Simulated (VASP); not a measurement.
# LiZnSi2P4 (a cell with a defect) in VASP: notebook

LiZnSi2P4 (a cell with a defect) is run at these levels: PBEsol+D3(BJ), RPBE; tasks: single point.

Program: VASP 6.6.1. These are calculated values, not measurements. Logs are shortened: lines on timing, memory, paths and dates and some standing lists are left out, and cuts for length are marked.

## (1) The cell of the first run

The cell holds a defect, 16 atoms: a = 5.352 Å, b = 5.352 Å, c = 10.445 Å, α = 90.00°, β = 90.00°, γ = 90.00°.

## (2) Single point, PBEsol+D3(BJ)

Contents of INCAR:

```
PREC     = Accurate       # precision mode
ENCUT    = 650            # plane-wave cutoff, eV
EDIFF    = 1E-6           # SCF threshold, eV
ISMEAR   = -1             # smearing method
SIGMA    = 0.05           # smearing width, eV
LREAL    = False          # projectors in reciprocal space
LASPH    = True           # aspherical terms in the spheres
NELM     = 120            # most SCF steps
ALGO     = Normal         # electronic algorithm
ISIF     = 2              # what is computed and relaxed
LWAVE    = False          # write WAVECAR
LCHARG   = False          # write CHGCAR
GGA      = PS             # functional
IVDW     = 12             # dispersion correction
ISYM     = 0            
NBANDS   = 57             # bands
GGA_COMPAT= False
```

Contents of KPOINTS:

```
Automatic mesh
0
Gamma
  1 1 1
  0.25 0.25 0.25
```

Contents of POSCAR:

```
LiZnSi2P4
1.0
    5.3523140000     -0.0000260000     -0.0000070000
   -0.0000260000      5.3523140000     -0.0000070000
   -0.0000130000     -0.0000130000     10.4451820000
Zn Li Si P
2 2 4 8
Direct
    0.9990850000      0.9877660000      0.9979860000
    0.5017560000      0.9926480000      0.7495930000
    0.9934190000      0.5056860000      0.2529490000
    0.5055930000      0.4911220000      0.5050690000
    0.0048570000      0.9974110000      0.4998430000
    0.4917020000      0.9967350000      0.2490600000
    0.5176550000      0.5009980000      0.9978390000
    0.9936660000      0.4893440000      0.7524190000
    0.2630690000      0.2509250000      0.1229560000
    0.2266950000      0.2545970000      0.6230350000
    0.7212120000      0.7539520000      0.1236100000
    0.7486820000      0.2281240000      0.3772490000
    0.2491330000      0.7699810000      0.3743870000
    0.2560260000      0.7354150000      0.8745690000
    0.7676830000      0.7619020000      0.6254590000
    0.7536800000      0.2712020000      0.8771470000
```

Potentials or basis: VASP PAW PBE potentials, release 64 (Zn, Li_sv, Si, P).

The run is started by

```console
cat potpaw_PBE.64/Zn/POTCAR potpaw_PBE.64/Li_sv/POTCAR potpaw_PBE.64/Si/POTCAR potpaw_PBE.64/P/POTCAR > POTCAR
mpirun -np 1 vasp_std > vasp.out
```

OUTCAR:

```text
PREC = Accurate
   ENCUT = 650
   EDIFF = 1E-6
   ISMEAR = -1
   LREAL = False
   LASPH = True
   NELM = 120
   ISIF = 2
   GGA = PS
   IVDW = 12
   ISYM = 0
 IVDW          = 12

 ion  position               nearest neighbor table
   1  0.999  0.988  0.998-  14 2.32  11 2.35  16 2.37   9 2.38
   2  0.502  0.993  0.750-  15 2.29  14 2.31  16 2.41  10 2.42
   3  0.993  0.506  0.253-  13 2.34  12 2.37  11 2.39   9 2.41
   4  0.506  0.491  0.505-  10 2.31  12 2.34  15 2.38  13 2.44
   5  0.005  0.997  0.500-  13 2.22  15 2.22  10 2.23  12 2.25
   6  0.492  0.997  0.249-  13 2.21  11 2.22   9 2.25  12 2.28
[... 8 lines left out ...]
  15  0.768  0.762  0.625-   5 2.22   2 2.29   8 2.31   4 2.38
  16  0.754  0.271  0.877-   7 2.17   8 2.17   1 2.37   2 2.41

IMPORTANT INFORMATION: All symmetrisations will be switched off!
NOSYMM: (Re-)initialisation of all symmetry stuff for point group C_1.

----------------------------------------------------------------------------------------

                                     Primitive cell

  volume of cell :     299.2259

  direct lattice vectors                    reciprocal lattice vectors
     5.352314000 -0.000026000 -0.000007000     0.186835077  0.000000908  0.000000233
    -0.000026000  5.352314000 -0.000007000     0.000000908  0.186835077  0.000000233
    -0.000013000 -0.000013000 10.445182000     0.000000125  0.000000125  0.095737920

  length of vectors
     5.352314000  5.352314000 10.445182000     0.186835077  0.186835077  0.095737920

  position of ions in fractional coordinates (direct lattice)
     0.999085000  0.987766000  0.997986000
     0.501756000  0.992648000  0.749593000
     0.993419000  0.505686000  0.252949000
     0.505593000  0.491122000  0.505069000
     0.004857000  0.997411000  0.499843000
     0.491702000  0.996735000  0.249060000
[... 8 lines left out ...]
     0.767683000  0.761902000  0.625459000
     0.753680000  0.271202000  0.877147000

  ion indices of the primitive-cell ions
   primitive index   ion index
                 1           1
                 2           2
                 3           3
                 4           4
                 5           5
                 6           6
[... 8 lines left out ...]
                15          15
                16          16

----------------------------------------------------------------------------------------

 KPOINTS: Automatic mesh

Automatic generation of k-mesh.
 Grid dimensions read from file:
 generate k-points for:    1    1    1

 Generating k-lattice:

  Cartesian coordinates                     Fractional coordinates (reciprocal lattice)
     0.186835077  0.000000908  0.000000233     1.000000000  0.000000000  0.000000000
     0.000000908  0.186835077  0.000000233     0.000000000  1.000000000  0.000000000
     0.000000125  0.000000125  0.095737920    -0.000000000 -0.000000000  1.000000000

  Length of vectors
     0.186835077  0.186835077  0.095737920

  Shift w.r.t. Gamma in fractional coordinates (k-lattice)
     0.250000000  0.250000000  0.250000000

 Subroutine IBZKPT returns following result:
 ===========================================

 Found      4 irreducible k-points:

 Following reciprocal coordinates:
            Coordinates               Weight
  0.250000  0.250000  0.250000      2.000000
 -0.250000  0.250000  0.250000      2.000000
 -0.250000 -0.250000  0.250000      2.000000
  0.250000 -0.250000  0.250000      2.000000
   k-points           NKPTS =      4   k-points in BZ     NKDIM =      4   number of bands    NBANDS=     57
   number of dos      NEDOS =    301   number of ions     NIONS =     16
   total plane-waves  NPLWV = 207360
   dimension x,y,z NGX =    48 NGY =   48 NGZ =   90
   dimension x,y,z NGXF=    96 NGYF=   96 NGZF=  180
   ions per type =               2   2   4   8
   NGX,Y,Z   is equivalent  to a cutoff of  14.91, 14.91, 14.32 a.u.
   NGXF,Y,Z  is equivalent  to a cutoff of  29.82, 29.82, 28.65 a.u.
 SYSTEM =  unknown system
   PREC   = accura    normal or accurate (medium, high low for compatibility)
   ISTART =      0    job   : 0-new  1-cont  2-samecut
   ICHARG =      2    charge: 1-file 2-atom 10-const
   ISPIN  =      1    spin polarized calculation?
   LNONCOLLINEAR =      F non collinear calculations
   LSORBIT =      F    spin-orbit coupling
   LASPH  =      T    aspherical Exc in radial PAW
   ENCUT  =  650.0 eV  47.77 Ry    6.91 a.u.  11.13 11.13 21.71*2*pi/ulx,y,z
   NELM   =    120;   NELMIN=  2; NELMDL= -5     # of ELM steps
   EDIFF  = 0.1E-05   stopping-criterion for ELM
   LREAL  =      F    real-space projection
   EDIFFG = 0.1E-04   stopping-criterion for IOM
   NSW    =      0    number of steps for IOM
   IBRION =     -1    ionic relax: 0-MD 1-quasi-New 2-CG
   NFREE  =      0    steps in history (QN), initial steepest desc. (CG)
   ISIF   =      2    stress and relaxation
   ISYM   =      0    0-nonsym 1-usesym 2-fastsym
   POTIM  = 0.5000    time-step for ionic-motion
   TEBEG  =    0.0;   TEEND  =   0.0 temperature during run
   PSTRESS=    0.0 pullay stress
   NELECT =      86.0000    total number of electrons
   NUPDOWN=      -1.0000    fix difference up-down
   EMIN   =  10.00;   EMAX   =-10.00  energy-range for DOS
   EFERMI =   0.00;   METHOD = LEGACY
   ISMEAR =    -1;   SIGMA  =   0.05  broadening in eV -4-tet -1-fermi 0-gaus
   EFERMI_NEDOS =   21; number of points for ismear=-14 and -15
   IALGO  =     38    algorithm
   IMIX   =      4    mixing-type and parameters
     AMIX     =   0.40;   BMIX     =  1.00
     AMIX_MAG =   1.60;   BMIX_MAG =  1.00
  volume/ion in A,a.u.               =      18.70       126.20
  Fermi-wavevector in a.u.,A,eV,Ry     =   1.080375  2.041613 15.880863  1.167210
  Thomas-Fermi vector in A             =   2.216365
   LORBIT       =      0    0 simple, 1 ext, 2 COOP (PROOUT), +10 PAW based schemes
   GGA     = PS    functional components
   LHFCALC =     F    Hartree Fock is set to
   AEXX    =    0.0000 exact exchange contribution
   IVDW    =    12    specifies the selected vdW correction
   LEPSILON=     F    determine dielectric tensor
   LRPA    =     F    only Hartree local field effects (RPA)
 non-spin polarized calculation
  energy-cutoff  :      650.00
  volume of cell :      299.23
 maximum number of plane-waves:     11266
 NGX is ok and might be reduce to    48

 number of electron      86.0000009 magnetization

 Free energy of the ion-electron system (eV)
  ---------------------------------------------------
  ext. energy  EPLUGINS =         0.00000000
  ---------------------------------------------------
  free energy    TOTEN  =       -79.16822763 eV

  energy without entropy =      -79.09010606  energy(sigma->0) =      -79.12916685

 E-fermi :   4.1089     XC(G=0):  -9.6342

 val. band max:        4.0416639025   @ k =   0.2500  -0.2500   0.2500
 cond. band min:       4.1746923586   @ k =  -0.2500   0.2500   0.2500
 fundamental gap:      0.1330284562
 Fermi energy:         4.1089090352

 k-point     1 :       0.2500    0.2500    0.2500
  band No.  band energies     occupation
      1     -39.5695      2.00000
      2     -39.5530      2.00000
      3      -8.2065      2.00000
      4      -7.6600      2.00000
      5      -7.0517      2.00000
      6      -6.4384      2.00000
[... 47 lines left out ...]
     54       8.4805      0.00000
     55       8.5996      0.00000

 k-point     2 :      -0.2500    0.2500    0.2500
  band No.  band energies     occupation
      1     -39.5695      2.00000
      2     -39.5530      2.00000
      3      -8.1899      2.00000
      4      -7.7201      2.00000
      5      -6.8963      2.00000
      6      -6.5920      2.00000
[... 47 lines left out ...]
     54       8.4795      0.00000
     55       8.6385      0.00000

 k-point     3 :      -0.2500   -0.2500    0.2500
  band No.  band energies     occupation
      1     -39.5695      2.00000
      2     -39.5530      2.00000
      3      -8.2017      2.00000
      4      -7.6822      2.00000
      5      -6.9983      2.00000
      6      -6.5195      2.00000
[... 47 lines left out ...]
     54       8.5276      0.00000
     55       8.6069      0.00000

 k-point     4 :       0.2500   -0.2500    0.2500
  band No.  band energies     occupation
      1     -39.5695      2.00000
      2     -39.5530      2.00000
      3      -8.2117      2.00000
      4      -7.6129      2.00000
      5      -7.1412      2.00000
      6      -6.4069      2.00000
[... 47 lines left out ...]
     54       8.5131      0.00000
     55       8.6082      0.00000
 [bands above 55 left out]

------------------------ aborting loop because EDIFF is reached ----------------------------------------

 Edisp (eV)   -4.41537

 E8    (eV) :    -2.7187

  FORCE on cell =-STRESS in cart. coord.  units (eV):
  Direction    XX          YY          ZZ          XY          YZ          ZX
  --------------------------------------------------------------------------------------
  -------------------------------------------------------------------------------------
  Total      -2.47853    -1.51500    -0.98391     0.49635     1.24369    -3.19506
  in kB     -13.27108    -8.11195    -5.26824     2.65766     6.65923   -17.10766
  external pressure =       -8.88 kB  Pullay stress =        0.00 kB

 VOLUME and BASIS-vectors are now :
 -----------------------------------------------------------------------------
  energy-cutoff  :      650.00
  volume of cell :      299.23
      direct lattice vectors                 reciprocal lattice vectors
     5.352314000 -0.000026000 -0.000007000     0.186835077  0.000000908  0.000000233
    -0.000026000  5.352314000 -0.000007000     0.000000908  0.186835077  0.000000233
    -0.000013000 -0.000013000 10.445182000     0.000000125  0.000000125  0.095737920

 POSITION                                       TOTAL-FORCE (eV/Angst)
 -----------------------------------------------------------------------------------
      5.34738      5.28679     10.42413         0.092375      0.240668      0.295235
      2.68552      5.31294      7.82962        -0.153742      0.573362     -0.113469
      5.31707      2.70656      2.64209        -0.029433     -0.077672     -0.135415
      2.70607      2.62862      5.27553         0.003376      0.248095     -0.158409
      0.02596      5.33845      5.22094        -0.201189      0.215592     -0.226734
      2.63171      5.33482      2.60147         0.160923      0.685746      0.266126
[... 8 lines left out ...]
      4.10885      4.07791      6.53302         0.152889     -0.717395      0.351895
      4.03391      1.45153      9.16195        -0.104532     -1.193390     -0.166848
 -----------------------------------------------------------------------------------
    total drift:                                0.000339      0.000417      0.000634

  FREE ENERGIE OF THE ION-ELECTRON SYSTEM (eV)
  ---------------------------------------------------
  free  energy   TOTEN  =       -83.5835938840 eV

  energy  without entropy=      -83.5054723148  energy(sigma->0) =      -83.54453310
```

Run time: 4.1 min. Hardware: 1 thread of Intel Xeon (Emerald Rapids), shared host; peak memory 0.51 GiB.

What came out:

- Free energy: -83.5836 eV
- Pressure: -0.9 GPa
- Largest force: 1.708 eV/Å
- Band gap on the k mesh: 0.13 eV
- Dispersion energy per atom: -0.276 eV

Forces on the atoms (eV/Å):
```
Zn   0.092  0.241  0.295
Zn  -0.154  0.573 -0.113
Li  -0.029 -0.078 -0.135
Li   0.003  0.248 -0.158
Si  -0.201  0.216 -0.227
Si   0.161  0.686  0.266
Si  -1.615 -0.067  0.554
Si   0.563  1.175 -0.729
P    0.181  0.145 -0.333
P    0.374 -0.192  0.502
P    0.879  0.132  0.118
P   -0.140 -0.408 -0.347
P    0.099 -0.262  0.254
P   -0.263 -0.499 -0.132
P    0.153 -0.717  0.352
P   -0.105 -1.193 -0.167
```

Caveat: the k points lie up to 0.59 Å⁻¹ apart; three body term missing; the PAW data sets were made with another functional, which shifts forces and pressure a little.

## (3) Single point, RPBE

Contents of INCAR:

```
ALGO     = Normal         # electronic algorithm
EDIFF    = 1E-6           # SCF threshold, eV
ENCUT    = 650            # plane-wave cutoff, eV
GGA      = RP             # functional
GGA_COMPAT= False        
ISIF     = 2              # what is computed and relaxed
ISMEAR   = 0              # smearing method
ISYM     = 0            
LASPH    = True           # aspherical terms in the spheres
LCHARG   = False          # write CHGCAR
LREAL    = False          # projectors in reciprocal space
LWAVE    = False          # write WAVECAR
NBANDS   = 57             # bands
NELM     = 120            # most SCF steps
PREC     = Accurate       # precision mode
SIGMA    = 0.05           # smearing width, eV
```

KPOINTS is that of step 2.

POSCAR is that of step 2.

Potentials or basis: VASP PAW PBE potentials, release 64 (Zn, Li_sv, Si, P).

The run is started by

```console
cat potpaw_PBE.64/Zn/POTCAR potpaw_PBE.64/Li_sv/POTCAR potpaw_PBE.64/Si/POTCAR potpaw_PBE.64/P/POTCAR > POTCAR
mpirun -np 1 vasp_std > vasp.out
```

It took 2.6 min on 1 thread of Intel Xeon 8481C, shared host; peak memory 0.52 GiB.

It converged, with:

| Quantity | Value |
| --- | --- |
| Free energy | -69.2478 eV |
| Pressure | 5.5 GPa |
| Largest force | 1.751 eV/Å |
| Band gap on the k mesh | 0.12 eV |

Forces in eV/Å, atoms in the order of the input:
```
Zn   0.087  0.248  0.304
Zn  -0.163  0.612 -0.121
Li  -0.043 -0.063 -0.165
Li   0.006  0.262 -0.171
Si  -0.212  0.210 -0.244
Si   0.161  0.698  0.249
Si  -1.660 -0.035  0.557
Si   0.567  1.216 -0.745
P    0.254  0.245 -0.231
P    0.324 -0.100  0.442
P    0.842 -0.004  0.239
P   -0.143 -0.385 -0.347
P    0.119 -0.289  0.286
P   -0.265 -0.726 -0.123
P    0.232 -0.856  0.248
P   -0.105 -1.032 -0.177
```

Stress tensor (GPa, compression positive):
```
 4.83  0.24 -1.75
 0.24  5.28  0.65
-1.75  0.65  6.27
```

Levels at points of the mesh, in eV from the valence-band top:
```csv
k point,band 41,band 42,band 43,band 44,band 45,band 46
"(0.25, 0.25, 0.25)",-0.44,-0.23,-0.01,0.17,2.54,2.79
```

Caveat: the k points lie up to 0.59 Å⁻¹ apart; the PAW data sets were made with another functional, which shifts forces and pressure a little.
